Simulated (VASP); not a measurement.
# GaRe2Sb3 (P-3m1) in VASP: a series of runs

The runs below take GaRe2Sb3 through single point, relaxation of cell and atoms, with PBE.

Everything below comes from runs of VASP 6.6.1. Logs are shortened: lines on timing, memory, paths and dates and some standing lists are left out, and cuts for length are marked.

## 1. The cell of the first run

It takes space group P-3m1 (No. 164, trigonal). Conventional cell: a = 4.552 Å, b = 4.552 Å, c = 7.592 Å, α = 90.00°, β = 90.00°, γ = 120.00°. Ga (site symmetry -3m) has 6 Re at 3.47 Å and 8 Sb at 3.66 to 3.80 Å and 6 Ga at 4.55 Å within 4.6 Å. Within 3.5 Å of Re (site symmetry 3m) lie 7 Sb at 2.64 to 3.04 Å and 3 Ga at 3.47 Å. Within 3.8 Å of Sb (site symmetry -3m) lie 6 Sb at 2.91 Å and 6 Re at 3.04 Å and 2 Ga at 3.80 Å. Within 3.7 Å of Sb (site symmetry 3m) lie 4 Re at 2.64 to 2.77 Å and 6 Sb at 2.91 to 3.62 Å and 3 Ga at 3.66 Å.

The cell was generated, and may not be a known phase.

## 2. Single point, PBE

File INCAR:

```
PREC = Accurate ; ENCUT = 520
EDIFF = 1E-6 ; ISMEAR = 0
SIGMA = 0.1 ; LREAL = F
LASPH = T ; NELM = 100
ALGO = Normal ; ISIF = 2
LWAVE = F ; LCHARG = F
GGA = PE ; NBANDS = 30
```

File KPOINTS:

```
regular mesh
0
Gamma
  6 6 2
```

File POSCAR:

```
GaRe2Sb3
1.0
    4.5521425200      0.0000000000      0.0000000000
   -2.2760712600      3.9422710700      0.0000000000
    0.0000000000      0.0000000000      7.5916200300
Ga Re Sb
1 2 3
Direct
    0.0000000000      0.0000000000      0.5000000000
    0.6666666700      0.3333333300      0.2012390000
    0.3333333300      0.6666666700      0.7987610000
    0.0000000000      0.0000000000      0.0000000000
    0.6666666700      0.3333333300      0.8357330000
    0.3333333300      0.6666666700      0.1642670000
```

Potentials or basis: VASP PAW PBE potentials, release 64 (Ga_d, Re, Sb).

Command:

```sh
$ cat potpaw_PBE.64/Ga_d/POTCAR potpaw_PBE.64/Re/POTCAR potpaw_PBE.64/Sb/POTCAR > POTCAR
$ mpirun -np 1 vasp_std > vasp.out
```

OUTCAR:

```text
PREC = Accurate
   ENCUT = 520
   EDIFF = 1E-6
   ISMEAR = 0
   LREAL = F
   LASPH = T
   NELM = 100
   ISIF = 2
   GGA = PE

 ion  position               nearest neighbor table
   1  0.000  0.000  0.500-
   2  0.667  0.333  0.201-   6 2.64   6 2.64   6 2.64   5 2.77   4 3.04   4 3.04   4 3.04
   3  0.333  0.667  0.799-   5 2.64   5 2.64   5 2.64   6 2.77   4 3.04   4 3.04   4 3.04
   4  0.000  0.000  0.000-   5 2.91   6 2.91   5 2.91   6 2.91   5 2.91   6 2.91   2 3.04   3 3.04
                             3 3.04   2 3.04   2 3.04   3 3.04
   5  0.667  0.333  0.836-   3 2.64   3 2.64   3 2.64   2 2.77   4 2.91   4 2.91   4 2.91   6 3.62
                             6 3.62   6 3.62
   6  0.333  0.667  0.164-   2 2.64   2 2.64   2 2.64   3 2.77   4 2.91   4 2.91   4 2.91   5 3.62
                             5 3.62   5 3.62

  LATTYP: Found a hexagonal cell.
 ALAT       =     4.5521425200
 C/A-ratio  =     1.6677026250

  Lattice vectors:

 A1 = (   4.5521425200,   0.0000000000,   0.0000000000)
 A2 = (  -2.2760712600,   3.9422710700,   0.0000000000)
 A3 = (   0.0000000000,   0.0000000000,   7.5916200300)

Analysis of symmetry for initial positions (statically):
=====================================================================
 Subroutine PRICEL returns:
 Original cell was already a primitive cell.

 Routine SETGRP: Setting up the symmetry group for a
 hexagonal supercell.

 Subroutine GETGRP returns: Found 12 space group operations
 (whereof 12 operations were pure point group operations)
 out of a pool of 24 trial point group operations.

The static configuration has the point symmetry D_3d.

Analysis of symmetry for dynamics (positions and initial velocities):
=====================================================================
 Subroutine PRICEL returns:
 Original cell was already a primitive cell.

 Routine SETGRP: Setting up the symmetry group for a
 hexagonal supercell.

 Subroutine GETGRP returns: Found 12 space group operations
 (whereof 12 operations were pure point group operations)
 out of a pool of 24 trial point group operations.

The dynamic configuration has the point symmetry D_3d.

 Subroutine INISYM returns: Found 12 space group operations
 (whereof 12 operations are pure point group operations),
 and found     1 'primitive' translations

----------------------------------------------------------------------------------------

                                     Primitive cell

  volume of cell :     136.2375

  direct lattice vectors                    reciprocal lattice vectors
     4.552142520  0.000000000  0.000000000     0.219676778  0.126830446  0.000000000
    -2.276071260  3.942271070  0.000000000     0.000000000  0.253660893  0.000000000
     0.000000000  0.000000000  7.591620030     0.000000000  0.000000000  0.131724190

  length of vectors
     4.552142520  4.552142525  7.591620030     0.253660893  0.253660893  0.131724190

  position of ions in fractional coordinates (direct lattice)
     0.000000000  0.000000000  0.500000000
     0.666666670  0.333333330  0.201239000
     0.333333330  0.666666670  0.798761000
     0.000000000  0.000000000  0.000000000
     0.666666670  0.333333330  0.835733000
     0.333333330  0.666666670  0.164267000

  ion indices of the primitive-cell ions
   primitive index   ion index
                 1           1
                 2           2
                 3           3
                 4           4
                 5           5
                 6           6

----------------------------------------------------------------------------------------

 KPOINTS: regular mesh

Automatic generation of k-mesh.
 Grid dimensions read from file:
 generate k-points for:    6    6    2

 Generating k-lattice:

  Cartesian coordinates                     Fractional coordinates (reciprocal lattice)
     0.036612796  0.021138408  0.000000000     0.166666667 -0.000000000  0.000000000
     0.000000000  0.042276815  0.000000000     0.000000000  0.166666667  0.000000000
     0.000000000  0.000000000  0.065862095     0.000000000  0.000000000  0.500000000

  Length of vectors
     0.042276816  0.042276815  0.065862095

  Shift w.r.t. Gamma in fractional coordinates (k-lattice)
     0.000000000  0.000000000  0.000000000

 Subroutine IBZKPT returns following result:
 ===========================================

 Found     14 irreducible k-points:

 Following reciprocal coordinates:
            Coordinates               Weight
  0.000000  0.000000  0.000000      1.000000
  0.166667 -0.000000  0.000000      6.000000
  0.333333  0.000000  0.000000      6.000000
  0.500000 -0.000000  0.000000      3.000000
  0.166667  0.166667  0.000000      6.000000
  0.333333  0.166667  0.000000     12.000000
  0.333333  0.333333  0.000000      2.000000
  0.000000  0.000000  0.500000      1.000000
  0.166667 -0.000000  0.500000      6.000000
  0.333333  0.000000  0.500000      6.000000
  0.500000 -0.000000  0.500000      3.000000
  0.166667  0.166667  0.500000      6.000000
  0.333333  0.166667  0.500000     12.000000
  0.333333  0.333333  0.500000      2.000000
   k-points           NKPTS =     14   k-points in BZ     NKDIM =     14   number of bands    NBANDS=     30
   number of dos      NEDOS =    301   number of ions     NIONS =      6
   total plane-waves  NPLWV =  72576
   dimension x,y,z NGX =    36 NGY =   36 NGZ =   56
   dimension x,y,z NGXF=    72 NGYF=   72 NGZF=  112
   ions per type =               1   2   3
   NGX,Y,Z   is equivalent  to a cutoff of  13.15, 13.15, 12.26 a.u.
   NGXF,Y,Z  is equivalent  to a cutoff of  26.29, 26.29, 24.53 a.u.
 SYSTEM =  unknown system
   PREC   = accura    normal or accurate (medium, high low for compatibility)
   ISTART =      0    job   : 0-new  1-cont  2-samecut
   ICHARG =      2    charge: 1-file 2-atom 10-const
   ISPIN  =      1    spin polarized calculation?
   LNONCOLLINEAR =      F non collinear calculations
   LSORBIT =      F    spin-orbit coupling
   LASPH  =      T    aspherical Exc in radial PAW
   ENCUT  =  520.0 eV  38.22 Ry    6.18 a.u.   8.46  8.46 14.12*2*pi/ulx,y,z
   NELM   =    100;   NELMIN=  2; NELMDL= -5     # of ELM steps
   EDIFF  = 0.1E-05   stopping-criterion for ELM
   LREAL  =      F    real-space projection
[... 7 lines left out ...]
   TEBEG  =    0.0;   TEEND  =   0.0 temperature during run
   PSTRESS=    0.0 pullay stress
   NELECT =      42.0000    total number of electrons
   NUPDOWN=      -1.0000    fix difference up-down
   EMIN   =  10.00;   EMAX   =-10.00  energy-range for DOS
   EFERMI =   0.00;   METHOD = LEGACY
   ISMEAR =     0;   SIGMA  =   0.10  broadening in eV -4-tet -1-fermi 0-gaus
   EFERMI_NEDOS =   21; number of points for ismear=-14 and -15
   IALGO  =     38    algorithm
   IMIX   =      4    mixing-type and parameters
     AMIX     =   0.40;   BMIX     =  1.00
     AMIX_MAG =   1.60;   BMIX_MAG =  1.00
  volume/ion in A,a.u.               =      22.71       153.23
  Fermi-wavevector in a.u.,A,eV,Ry     =   1.105925  2.089895 16.640878  1.223070
  Thomas-Fermi vector in A             =   2.242419
   LORBIT       =      0    0 simple, 1 ext, 2 COOP (PROOUT), +10 PAW based schemes
   GGA     = PE    functional components
   LHFCALC =     F    Hartree Fock is set to
   AEXX    =    0.0000 exact exchange contribution
   IVDW    =     0    specifies the selected vdW correction
   LEPSILON=     F    determine dielectric tensor
   LRPA    =     F    only Hartree local field effects (RPA)
 non-spin polarized calculation
 Gauss-broadening in eV      SIGMA  =   0.10
  energy-cutoff  :      520.00
  volume of cell :      136.24
 maximum number of plane-waves:      3719
 NGX is ok and might be reduce to    36

 number of electron      42.0000004 magnetization

 Free energy of the ion-electron system (eV)
  ---------------------------------------------------
  ext. energy  EPLUGINS =         0.00000000
  ---------------------------------------------------
  free energy    TOTEN  =       -33.05759870 eV

  energy without entropy =      -33.03257180  energy(sigma->0) =      -33.04508525

 E-fermi :   7.1869     XC(G=0): -10.6941

 val. band max:        7.1057539260   @ k =   0.3333   0.0000   0.5000
 cond. band min:       7.1883001440   @ k =   0.5000  -0.0000   0.0000
 fundamental gap:      0.0825462180
 Fermi energy:         7.1868925674

 k-point     1 :       0.0000    0.0000    0.0000
  band No.  band energies     occupation
      1      -7.5100      2.00000
      2      -7.5035      2.00000
      3      -7.5035      2.00000
      4      -7.5004      2.00000
      5      -7.5004      2.00000
      6      -6.6824      2.00000
[... 22 lines left out ...]
     29      10.2640      0.00000
     30      11.3614      0.00000

 k-point     2 :       0.1667   -0.0000    0.0000
  band No.  band energies     occupation
      1      -7.5080      2.00000
      2      -7.5046      2.00000
      3      -7.5036      2.00000
      4      -7.5006      2.00000
      5      -7.4991      2.00000
      6      -6.3978      2.00000
[... 22 lines left out ...]
     29      10.6875      0.00000
     30      11.3418      0.00000

 k-point     3 :       0.3333    0.0000    0.0000
  band No.  band energies     occupation
      1      -7.5068      2.00000
      2      -7.5056      2.00000
      3      -7.5039      2.00000
      4      -7.5006      2.00000
      5      -7.4963      2.00000
      6      -5.5666      2.00000
[... 22 lines left out ...]
     29      11.2235      0.00000
     30      12.2353      0.00000

 k-point     4 :       0.5000   -0.0000    0.0000
  band No.  band energies     occupation
      1      -7.5078      2.00000
      2      -7.5050      2.00000
      3      -7.5041      2.00000
      4      -7.5003      2.00000
      5      -7.4950      2.00000
      6      -4.4224      2.00000
[... 286 lines left out ...]
     29      10.8140      0.00000
     30      11.0264      0.00000

 k-point    13 :       0.3333    0.1667    0.5000
  band No.  band energies     occupation
      1      -7.5076      2.00000
      2      -7.5048      2.00000
      3      -7.5038      2.00000
      4      -7.4998      2.00000
      5      -7.4960      2.00000
      6      -4.7670      2.00000
[... 22 lines left out ...]
     29      10.9583      0.00000
     30      11.2766      0.00000

 k-point    14 :       0.3333    0.3333    0.5000
  band No.  band energies     occupation
      1      -7.5064      2.00000
      2      -7.5064      2.00000
      3      -7.5030      2.00000
      4      -7.4978      2.00000
      5      -7.4978      2.00000
      6      -3.8082      2.00000
[... 22 lines left out ...]
     29      11.0257      0.00000
     30      12.2092      0.00000

------------------------ aborting loop because EDIFF is reached ----------------------------------------

  FORCE on cell =-STRESS in cart. coord.  units (eV):
  Direction    XX          YY          ZZ          XY          YZ          ZX
  --------------------------------------------------------------------------------------
  -------------------------------------------------------------------------------------
  Total       10.4281677     10.4281678     -0.2370239      0.0000000      0.0000000     -0.0000000
  in kB      122.6370780    122.6370784     -2.7874430      0.0000000      0.0000000     -0.0000000
  external PRESSURE =      80.8289045 kB  Pullay stress =       0.0000000 kB

 VOLUME and BASIS-vectors are now :
 -----------------------------------------------------------------------------
  energy-cutoff  :      520.00
  volume of cell :      136.24
      direct lattice vectors                 reciprocal lattice vectors
     4.552142520  0.000000000  0.000000000     0.219676778  0.126830446  0.000000000
    -2.276071260  3.942271070  0.000000000     0.000000000  0.253660893  0.000000000
     0.000000000  0.000000000  7.591620030     0.000000000  0.000000000  0.131724190

 POSITION                                       TOTAL-FORCE (eV/Angst)
 -----------------------------------------------------------------------------------
      0.00000      0.00000      3.79581        -0.000000      0.000000      0.000000
      2.27607      1.31409      1.52773        -0.000000     -0.000000      0.394163
     -0.00000      2.62818      6.06389         0.000000      0.000000     -0.394163
      0.00000      0.00000      0.00000        -0.000000      0.000000      0.000000
      2.27607      1.31409      6.34457         0.000000      0.000000     -1.835242
     -0.00000      2.62818      1.24705        -0.000000      0.000000      1.835242
 -----------------------------------------------------------------------------------
    total drift:                               -0.000000      0.000000      0.000000

  FREE ENERGIE OF THE ION-ELECTRON SYSTEM (eV)
  ---------------------------------------------------
  free  energy   TOTEN  =       -33.0575987008 eV

  energy  without entropy=      -33.0325717959  energy(sigma->0) =      -33.04508525
```

Run time: 38 s. Hardware: 1 thread of Intel Xeon 6975P-C (Granite Rapids), shared host; peak memory 0.28 GiB.

What came out:

| Quantity | Value |
| --- | --- |
| Free energy | -33.0576 eV |
| Pressure | 8.1 GPa |
| Largest force | 1.835 eV/Å |
| Band gap on the k mesh | zero (bands 21 and 22 overlap by 1.44 eV) |

Forces in eV/Å, atoms in the order of the input:
```
Ga   0.000  0.000  0.000
Re   0.000  0.000  0.394
Re   0.000  0.000 -0.394
Sb   0.000  0.000  0.000
Sb   0.000  0.000 -1.835
Sb   0.000  0.000  1.835
```

Levels at points of the mesh, in eV from the Fermi level:
```
           k point  band 19  band 20  band 21  band 22  band 23  band 24
(0.00, 0.00, 0.00)    -1.27    -0.55     1.26     1.26     1.77     1.91
(0.50, 0.00, 0.00)    -0.93    -0.50    -0.32     0.00     0.09     0.90
(0.00, 0.00, 0.50)    -1.17    -0.52     0.05     1.11     1.11     1.66
(0.50, 0.00, 0.50)    -0.85    -0.29    -0.24    -0.18     0.60     0.97
```

Caveat: the k points lie up to 0.41 Å⁻¹ apart, too coarse for converged energies and pressures of a metal; spin-orbit coupling is left out, which moves the levels of the heavy elements; forces of over 1 eV/Å act on the atoms, so gaps and moduli don't describe the material at rest.

## 3. Relaxation of cell and atoms, PBE

File INCAR:

```
PREC = Accurate
ENCUT = 600
EDIFF = 1E-6
ISMEAR = 0
SIGMA = 0.1
LREAL = F
LASPH = T
NELM = 100
ALGO = Normal
ISIF = 3
LWAVE = F
LCHARG = F
GGA = PE
IBRION = 2
NSW = 90
EDIFFG = -0.04
```

KPOINTS is that of step 2.

POSCAR is that of step 2.

Potentials or basis: VASP PAW PBE potentials, release 64 (Ga_d, Re, Sb).

Command:

```sh
$ cat potpaw_PBE.64/Ga_d/POTCAR potpaw_PBE.64/Re/POTCAR potpaw_PBE.64/Sb/POTCAR > POTCAR
$ mpirun -np 1 vasp_std > vasp.out
```

Wall time 20 min (1 thread of Intel Xeon 6975P-C (Granite Rapids), shared host); peak memory 0.34 GiB.

Results (log left out):

```
Free energy                           : -37.2049 eV
Relaxed volume                        : 22.14 Å³/atom
Relaxed cell                          : a = 4.548 Å, b = 4.548 Å, c = 7.416 Å, α = 90.00°, β = 90.00°, γ = 120.00°
Space group after relaxing (to 0.1 Å) : P-3m1 (No. 164)
Pressure after relaxing               : 0.2 GPa
Largest force after relaxing          : 0.008 eV/Å
Band gap on the k mesh                : zero (bands 21 and 22 overlap by 0.81 eV)
```

Forces in eV/Å, atoms in the order of the input:
```
Ga   0.000  0.000  0.000
Re   0.000  0.000 -0.008
Re   0.000  0.000  0.008
Sb   0.000  0.000  0.000
Sb   0.000  0.000  0.008
Sb   0.000  0.000 -0.008
```

Stress tensor (GPa, compression positive):
```
0.22 0.00 0.00
0.00 0.22 0.00
0.00 0.00 0.12
```

Final structure:
```
Ga Re Sb
1.0
     4.54750    0.00000    0.00000
    -2.27375    3.93825    0.00000
     0.00000    0.00000    7.41621
Ga Re Sb
1 2 3
Cartesian
  0.0000 0.0000 3.7081
  2.2737 1.3128 0.7122
  0.0000 2.6255 6.7040
  0.0000 0.0000 0.0000
  2.2737 1.3128 5.3817
  0.0000 2.6255 2.0346
```

Levels at points of the mesh, in eV from the Fermi level:
```csv
k point,band 18,band 19,band 20,band 21,band 22,band 23,band 24,band 25
"(0.00, 0.00, 0.00)",-1.03,-1.03,-0.20,0.35,0.35,1.25,1.64,1.73
"(0.50, 0.00, 0.00)",-2.32,-1.24,-0.91,-0.40,-0.26,0.50,1.56,2.63
"(0.00, 0.00, 0.50)",-1.20,-1.20,-0.77,0.48,1.01,1.01,1.33,1.33
"(0.50, 0.00, 0.50)",-1.94,-1.57,-0.90,-0.58,0.01,0.56,0.98,2.82
```

Caveat: the k points lie up to 0.42 Å⁻¹ apart in the final cell, too coarse for converged energies and pressures of a metal; spin-orbit coupling is left out, which moves the levels of the heavy elements.

## 4. Relaxation of cell and atoms, PBE

This run uses another cell than the first one, of 22.26 Å³/atom.

File INCAR:

```
SYSTEM = GaRe2Sb3
PREC = Accurate
ENCUT = 600
EDIFF = 1E-6
ISMEAR = 0
SIGMA = 0.1
LREAL = .False.
LASPH = .True.
NELM = 60
ALGO = Normal
ISIF = 3
LWAVE = .False.
LCHARG = .False.
GGA = PE
IBRION = 2
NSW = 90
EDIFFG = -0.04
```

File KPOINTS:

```
Automatic mesh
0
Gamma
  6 6 4
  0 0 0
```

File POSCAR:

```
GaRe2Sb3
1.0
    4.5496099468      0.0000000000      0.0000000000
   -2.2748049734      3.9400777912      0.0000000000
    0.0000000000      0.0000000000      7.4497505164
Ga Re Sb
1 2 3
Direct
    0.0000000000      0.0000000000      0.5000000000
    0.6666666667      0.3333333333      0.0949082912
    0.3333333333      0.6666666667      0.9050917088
    0.0000000000      0.0000000000      0.0000000000
    0.6666666667      0.3333333333      0.7264270132
    0.3333333333      0.6666666667      0.2735729868
```

Command:

```sh
$ cat potpaw_PBE.64/Ga_d/POTCAR potpaw_PBE.64/Re/POTCAR potpaw_PBE.64/Sb/POTCAR > POTCAR
$ mpirun -np 1 vasp_std > vasp.out
```

It took 1.9 min on 1 thread of Intel Xeon 6975P-C (Granite Rapids), shared host; peak memory 0.34 GiB.

Results (log left out):

```yaml
Free_energy: -37.2156 eV
Relaxed_volume: 22.25 Å³/atom
Relaxed_cell: a = 4.552 Å, b = 4.552 Å, c = 7.438 Å, α = 90.00°, β = 90.00°, γ = 120.00°
Space_group_after_relaxing_to_0.1_Å: P-3m1 (No. 164)
Energy_gained_by_relaxing: 0.0 meV/atom
Ionic_steps: 2
Pressure_after_relaxing: 0.1 GPa
Largest_force_after_relaxing: 0.026 eV/Å
Band_gap_on_the_k_mesh: zero (bands 21 and 22 overlap by 1.04 eV)
```

Forces on the atoms (eV/Å):
```
Ga   0.000  0.000  0.000
Re   0.000  0.000  0.015
Re   0.000  0.000 -0.015
Sb   0.000  0.000  0.000
Sb   0.000  0.000 -0.026
Sb   0.000  0.000  0.026
```

Step by step:
```
step  energy change (eV)  largest force (eV/Å)  pressure (GPa)  volume (Å³)
   1              0.0000                0.0420           -0.02       133.54
   2             -0.0002                0.0259            0.06       133.49
```

Final structure:
```yaml
crystal:
  lattice:
    - [4.55219, 0.00000, 0.00000]
    - [-2.27609, 3.94231, 0.00000]
    - [0.00000, 0.00000, 7.43839]
  atoms:
    - { symbol: Ga, position: [0.00000, 0.00000, 0.50000] }
    - { symbol: Re, position: [0.66667, 0.33333, 0.09464] }
    - { symbol: Re, position: [0.33333, 0.66667, 0.90536] }
    - { symbol: Sb, position: [0.00000, 0.00000, 0.00000] }
    - { symbol: Sb, position: [0.66667, 0.33333, 0.72647] }
    - { symbol: Sb, position: [0.33333, 0.66667, 0.27353] }
```

Levels at points of the mesh, in eV from the Fermi level:
```csv
k point,band 19,band 20,band 21,band 22,band 23,band 24
"(0.00, 0.00, 0.00)",-1.05,-0.21,0.38,0.38,1.24,1.63
"(0.50, 0.00, 0.00)",-1.23,-0.90,-0.39,-0.25,0.50,1.55
"(0.00, 0.00, 0.50)",-1.21,-0.79,0.49,1.01,1.01,1.35
"(0.50, 0.00, 0.50)",-1.57,-0.90,-0.56,-0.01,0.58,0.97
```

Caveat: spin-orbit coupling is left out, which moves the levels of the heavy elements.

(Continued in part 2 of 2.)

The gap in the log of VASP goes by the Fermi energy; the results here count the filled bands.